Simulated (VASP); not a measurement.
# FeCuSO (P4/nmm) in VASP: single point with PBE+D3(BJ)

Aim: the single point of FeCuSO with PBE+D3(BJ).

Everything below comes from runs of VASP 6.6.1. Logs are shortened: lines on timing, memory, paths and dates and some standing lists are left out, and cuts for length are marked.

## 1. The cell of the first run

Symmetry: P4/nmm, No. 129, tetragonal system. The conventional cell has a = 3.786 Å, b = 3.786 Å, c = 8.565 Å, α = 90.00°, β = 90.00°, γ = 90.00°. Within 3.1 Å of Cu (site symmetry -4m2) lie 4 S at 2.32 Å and 4 Cu at 2.68 Å. S (site symmetry 4mm) has 4 Cu at 2.32 Å within 3.1 Å. Within 2.7 Å of Fe (site symmetry -4m2) lie 4 O at 2.00 Å and 4 Fe at 2.68 Å. O (site symmetry 4mm) has 4 Fe at 2.00 Å within 2.6 Å.

## 2. Single point, PBE+D3(BJ)

Contents of INCAR:

```
ALGO = Normal
EDIFF = 1E-6
ENCUT = 1340
GGA = PE
GGA_COMPAT = False
ISIF = 2
ISMEAR = -1
IVDW = 12
LASPH = True
LCHARG = False
LREAL = False
LWAVE = False
NBANDS = 57
NELM = 120
PREC = Accurate
SIGMA = 0.1
```

Contents of KPOINTS:

```
k-points
0
Gamma
  5 5 2
```

Contents of POSCAR:

```
FeCuSO
1.0
    3.7863880000      0.0000000000      0.0000000000
    0.0000000000      3.7863880000      0.0000000000
    0.0000000000      0.0000000000      8.5646720000
Cu S Fe O
2 2 2 2
Direct
    0.7500000000      0.2500000000      0.5000000000
    0.2500000000      0.7500000000      0.5000000000
    0.2500000000      0.2500000000      0.3442000000
    0.7500000000      0.7500000000      0.6558000000
    0.2500000000      0.7500000000      0.0000000000
    0.7500000000      0.2500000000      0.0000000000
    0.2500000000      0.2500000000      0.9256000000
    0.7500000000      0.7500000000      0.0744000000
```

Potentials or basis: VASP PAW PBE potentials, release 64 (Cu_sv_GW, S, Fe_sv, O_h).

The run is started by

```bash
cat potpaw_PBE.64/Cu_sv_GW/POTCAR potpaw_PBE.64/S/POTCAR potpaw_PBE.64/Fe_sv/POTCAR potpaw_PBE.64/O_h/POTCAR > POTCAR
mpirun -np 1 vasp_std > vasp.out
```

OUTCAR:

```text
EDIFF = 1E-6
   ENCUT = 1340
   GGA = PE
   ISIF = 2
   ISMEAR = -1
   IVDW = 12
   LASPH = True
   LREAL = False
   NELM = 120
   PREC = Accurate
 IVDW          = 12

 ion  position               nearest neighbor table
   1  0.750  0.250  0.500-   3 2.32   4 2.32   4 2.32   3 2.32
   2  0.250  0.750  0.500-   3 2.32   4 2.32   3 2.32   4 2.32
   3  0.250  0.250  0.344-   1 2.32   2 2.32   2 2.32   1 2.32
   4  0.750  0.750  0.656-   1 2.32   2 2.32   1 2.32   2 2.32
   5  0.250  0.750  0.000-   7 2.00   8 2.00   7 2.00   8 2.00
   6  0.750  0.250  0.000-   7 2.00   8 2.00   8 2.00   7 2.00
   7  0.250  0.250  0.926-   5 2.00   6 2.00   5 2.00   6 2.00
   8  0.750  0.750  0.074-   5 2.00   6 2.00   6 2.00   5 2.00

  LATTYP: Found a simple tetragonal cell.
 ALAT       =     3.7863880000
 C/A-ratio  =     2.2619636445

  Lattice vectors:

 A1 = (   3.7863880000,   0.0000000000,   0.0000000000)
 A2 = (   0.0000000000,   3.7863880000,   0.0000000000)
 A3 = (   0.0000000000,   0.0000000000,   8.5646720000)

Analysis of symmetry for initial positions (statically):
=====================================================================
 Subroutine PRICEL returns:
 Original cell was already a primitive cell.

 Routine SETGRP: Setting up the symmetry group for a
 simple tetragonal supercell.

 Subroutine GETGRP returns: Found 16 space group operations
 (whereof  4 operations were pure point group operations)
 out of a pool of 16 trial point group operations.

The static configuration has the point symmetry C_2h.
 The point group associated with its full space group is D_4h.

Analysis of symmetry for dynamics (positions and initial velocities):
=====================================================================
 Subroutine PRICEL returns:
 Original cell was already a primitive cell.

 Routine SETGRP: Setting up the symmetry group for a
 simple tetragonal supercell.

 Subroutine GETGRP returns: Found 16 space group operations
 (whereof  4 operations were pure point group operations)
 out of a pool of 16 trial point group operations.

The dynamic configuration has the point symmetry C_2h.
 The point group associated with its full space group is D_4h.

 Subroutine INISYM returns: Found 16 space group operations
 (whereof  4 operations are pure point group operations),
 and found     1 'primitive' translations

----------------------------------------------------------------------------------------

                                     Primitive cell

  volume of cell :     122.7894

  direct lattice vectors                    reciprocal lattice vectors
     3.786388000  0.000000000  0.000000000     0.264103943  0.000000000  0.000000000
     0.000000000  3.786388000  0.000000000     0.000000000  0.264103943  0.000000000
     0.000000000  0.000000000  8.564672000     0.000000000  0.000000000  0.116758704

  length of vectors
     3.786388000  3.786388000  8.564672000     0.264103943  0.264103943  0.116758704

  position of ions in fractional coordinates (direct lattice)
     0.750000000  0.250000000  0.500000000
     0.250000000  0.750000000  0.500000000
     0.250000000  0.250000000  0.344200000
     0.750000000  0.750000000  0.655800000
     0.250000000  0.750000000  0.000000000
     0.750000000  0.250000000  0.000000000
     0.250000000  0.250000000  0.925600000
     0.750000000  0.750000000  0.074400000

  ion indices of the primitive-cell ions
   primitive index   ion index
                 1           1
                 2           2
                 3           3
                 4           4
                 5           5
                 6           6
                 7           7
                 8           8

----------------------------------------------------------------------------------------

 KPOINTS: k-points

Automatic generation of k-mesh.
 Grid dimensions read from file:
 generate k-points for:    5    5    2

 Generating k-lattice:

  Cartesian coordinates                     Fractional coordinates (reciprocal lattice)
     0.052820789  0.000000000  0.000000000     0.200000000  0.000000000  0.000000000
     0.000000000  0.052820789  0.000000000     0.000000000  0.200000000  0.000000000
     0.000000000  0.000000000  0.058379352     0.000000000  0.000000000  0.500000000

  Length of vectors
     0.052820789  0.052820789  0.058379352

  Shift w.r.t. Gamma in fractional coordinates (k-lattice)
     0.000000000  0.000000000  0.000000000

 Subroutine IBZKPT returns following result:
 ===========================================

 Found     12 irreducible k-points:

 Following reciprocal coordinates:
            Coordinates               Weight
  0.000000  0.000000  0.000000      1.000000
  0.200000  0.000000  0.000000      4.000000
  0.400000  0.000000  0.000000      4.000000
  0.200000  0.200000  0.000000      4.000000
  0.400000  0.200000  0.000000      8.000000
  0.400000  0.400000  0.000000      4.000000
  0.000000  0.000000  0.500000      1.000000
  0.200000  0.000000  0.500000      4.000000
  0.400000  0.000000  0.500000      4.000000
  0.200000  0.200000  0.500000      4.000000
  0.400000  0.200000  0.500000      8.000000
  0.400000  0.400000  0.500000      4.000000
   k-points           NKPTS =     12   k-points in BZ     NKDIM =     12   number of bands    NBANDS=     57
   number of dos      NEDOS =    301   number of ions     NIONS =      8
   total plane-waves  NPLWV = 248832
   dimension x,y,z NGX =    48 NGY =   48 NGZ =  108
   dimension x,y,z NGXF=    96 NGYF=   96 NGZF=  216
   ions per type =               2   2   2   2
   NGX,Y,Z   is equivalent  to a cutoff of  21.07, 21.07, 20.96 a.u.
   NGXF,Y,Z  is equivalent  to a cutoff of  42.15, 42.15, 41.93 a.u.
 SYSTEM =  unknown system
   PREC   = accura    normal or accurate (medium, high low for compatibility)
   ISTART =      0    job   : 0-new  1-cont  2-samecut
   ICHARG =      2    charge: 1-file 2-atom 10-const
   ISPIN  =      1    spin polarized calculation?
   LNONCOLLINEAR =      F non collinear calculations
   LSORBIT =      F    spin-orbit coupling
   LASPH  =      T    aspherical Exc in radial PAW
   ENCUT  = 1340.0 eV  98.49 Ry    9.92 a.u.  11.30 11.30 25.56*2*pi/ulx,y,z
   NELM   =    120;   NELMIN=  2; NELMDL= -5     # of ELM steps
   EDIFF  = 0.1E-05   stopping-criterion for ELM
   LREAL  =      F    real-space projection
   EDIFFG = 0.1E-04   stopping-criterion for IOM
   NSW    =      0    number of steps for IOM
   IBRION =     -1    ionic relax: 0-MD 1-quasi-New 2-CG
   NFREE  =      0    steps in history (QN), initial steepest desc. (CG)
   ISIF   =      2    stress and relaxation
   ISYM   =      2    0-nonsym 1-usesym 2-fastsym
   POTIM  = 0.5000    time-step for ionic-motion
   TEBEG  =    0.0;   TEEND  =   0.0 temperature during run
   PSTRESS=    0.0 pullay stress
   NELECT =      94.0000    total number of electrons
   NUPDOWN=      -1.0000    fix difference up-down
   EMIN   =  10.00;   EMAX   =-10.00  energy-range for DOS
   EFERMI =   0.00;   METHOD = LEGACY
   ISMEAR =    -1;   SIGMA  =   0.10  broadening in eV -4-tet -1-fermi 0-gaus
   EFERMI_NEDOS =   21; number of points for ismear=-14 and -15
   IALGO  =     38    algorithm
   IMIX   =      4    mixing-type and parameters
     AMIX     =   0.40;   BMIX     =  1.00
     AMIX_MAG =   1.60;   BMIX_MAG =  1.00
  volume/ion in A,a.u.               =      15.35       103.58
  Fermi-wavevector in a.u.,A,eV,Ry     =   1.497604  2.830062 30.515407  2.242819
  Thomas-Fermi vector in A             =   2.609471
   LORBIT       =      0    0 simple, 1 ext, 2 COOP (PROOUT), +10 PAW based schemes
   GGA     = PE    functional components
   LHFCALC =     F    Hartree Fock is set to
   AEXX    =    0.0000 exact exchange contribution
   IVDW    =    12    specifies the selected vdW correction
   LEPSILON=     F    determine dielectric tensor
   LRPA    =     F    only Hartree local field effects (RPA)
 non-spin polarized calculation
  energy-cutoff  :     1340.00
  volume of cell :      122.79
 maximum number of plane-waves:     13732
 NGX is ok and might be reduce to    48
   NGX = 23   NGY = 23   NGZ = 51

 number of electron      94.0000009 magnetization

 Free energy of the ion-electron system (eV)
  ---------------------------------------------------
  ext. energy  EPLUGINS =         0.00000000
  ---------------------------------------------------
  free energy    TOTEN  =       -44.02524767 eV

  energy without entropy =      -43.60883955  energy(sigma->0) =      -43.81704361

 E-fermi :   5.0447     XC(G=0): -10.4867

 val. band max:        5.0175947349   @ k =   0.0000   0.0000   0.0000
 cond. band min:       5.0588828138   @ k =   0.4000   0.4000   0.5000
 fundamental gap:      0.0412880789
 Fermi energy:         5.0446552797

 k-point     1 :       0.0000    0.0000    0.0000
  band No.  band energies     occupation
      1    -107.4245      2.00000
      2    -107.4198      2.00000
      3     -82.0090      2.00000
      4     -81.9840      2.00000
      5     -64.8178      2.00000
      6     -64.8121      2.00000
[... 49 lines left out ...]
     56      10.0842      0.00000
     57      11.1756      0.00000

 k-point     2 :       0.2000    0.0000    0.0000
  band No.  band energies     occupation
      1    -107.4241      2.00000
      2    -107.4203      2.00000
      3     -82.0066      2.00000
      4     -81.9863      2.00000
      5     -64.8173      2.00000
      6     -64.8126      2.00000
[... 49 lines left out ...]
     56      10.4635      0.00000
     57      11.3558      0.00000

 k-point     3 :       0.4000    0.0000    0.0000
  band No.  band energies     occupation
      1    -107.4229      2.00000
      2    -107.4214      2.00000
      3     -82.0003      2.00000
      4     -81.9926      2.00000
      5     -64.8158      2.00000
      6     -64.8141      2.00000
[... 474 lines left out ...]
      1    -107.4228      2.00000
      2    -107.4216      2.00000
      3     -81.9995      2.00000
      4     -81.9933      2.00000
      5     -64.8156      2.00000
      6     -64.8142      2.00000
[... 49 lines left out ...]
     56      10.9491      0.00000
     57      11.8253      0.00000

 k-point    12 :       0.4000    0.4000    0.5000
  band No.  band energies     occupation
      1    -107.4224      2.00000
      2    -107.4219      2.00000
      3     -81.9975      2.00000
      4     -81.9952      2.00000
      5     -64.8152      2.00000
      6     -64.8147      2.00000
[... 49 lines left out ...]
     56      10.5263      0.00000
     57      11.3647      0.00000

------------------------ aborting loop because EDIFF is reached ----------------------------------------

 Edisp (eV)   -1.99446

 E8    (eV) :    -0.7809

  FORCE on cell =-STRESS in cart. coord.  units (eV):
  Direction    XX          YY          ZZ          XY          YZ          ZX
  --------------------------------------------------------------------------------------
  -------------------------------------------------------------------------------------
  Total     -10.46096   -10.46096    -4.47728     0.00000    -0.00000     0.00000
  in kB    -136.49638  -136.49638   -58.42025     0.00000    -0.00000     0.00000
  external pressure =     -110.47 kB  Pullay stress =        0.00 kB

 VOLUME and BASIS-vectors are now :
 -----------------------------------------------------------------------------
  energy-cutoff  :     1340.00
  volume of cell :      122.79
      direct lattice vectors                 reciprocal lattice vectors
     3.786388000  0.000000000  0.000000000     0.264103943  0.000000000  0.000000000
     0.000000000  3.786388000  0.000000000     0.000000000  0.264103943  0.000000000
     0.000000000  0.000000000  8.564672000     0.000000000  0.000000000  0.116758704

 POSITION                                       TOTAL-FORCE (eV/Angst)
 -----------------------------------------------------------------------------------
      2.83979      0.94660      4.28234        -0.000000      0.000000     -0.000000
      0.94660      2.83979      4.28234        -0.000000      0.000000     -0.000000
      0.94660      0.94660      2.94796        -0.000000      0.000000     -0.144985
      2.83979      2.83979      5.61671        -0.000000      0.000000      0.144985
      0.94660      2.83979      0.00000        -0.000000     -0.000000     -0.000000
      2.83979      0.94660      0.00000         0.000000      0.000000     -0.000000
      0.94660      0.94660      7.92746         0.000000      0.000000      0.820035
      2.83979      2.83979      0.63721        -0.000000      0.000000     -0.820035
 -----------------------------------------------------------------------------------
    total drift:                                0.000000     -0.000000      0.000000

  FREE ENERGIE OF THE ION-ELECTRON SYSTEM (eV)
  ---------------------------------------------------
  free  energy   TOTEN  =       -46.0197072771 eV

  energy  without entropy=      -45.6032991531  energy(sigma->0) =      -45.81150322
```

Run time: 14 min. Hardware: 1 thread of Intel Xeon Platinum 8375C at 2.90GHz (Ice Lake), shared host; peak memory 0.74 GiB.

Results:

```
Free energy                : -46.0197 eV
Pressure                   : -11.0 GPa
Largest force              : 0.820 eV/Å
Band gap on the k mesh     : zero (bands 47 and 48 overlap by 0.68 eV)
Dispersion energy per atom : -0.249 eV
```

Forces on the atoms (eV/Å):
```
Cu   0.000  0.000  0.000
Cu   0.000  0.000  0.000
S    0.000  0.000 -0.145
S    0.000  0.000  0.145
Fe   0.000  0.000  0.000
Fe   0.000  0.000  0.000
O    0.000  0.000  0.820
O    0.000  0.000 -0.820
```

Caveat: the k points lie up to 0.37 Å⁻¹ apart, too coarse for converged energies and pressures of a metal; the run has no spin polarisation; semilocal functionals often make such compounds metallic where correlation or magnetic order opens a gap, which also shifts bond lengths.

The gap in the log of VASP goes by the Fermi energy; the results here count the filled bands.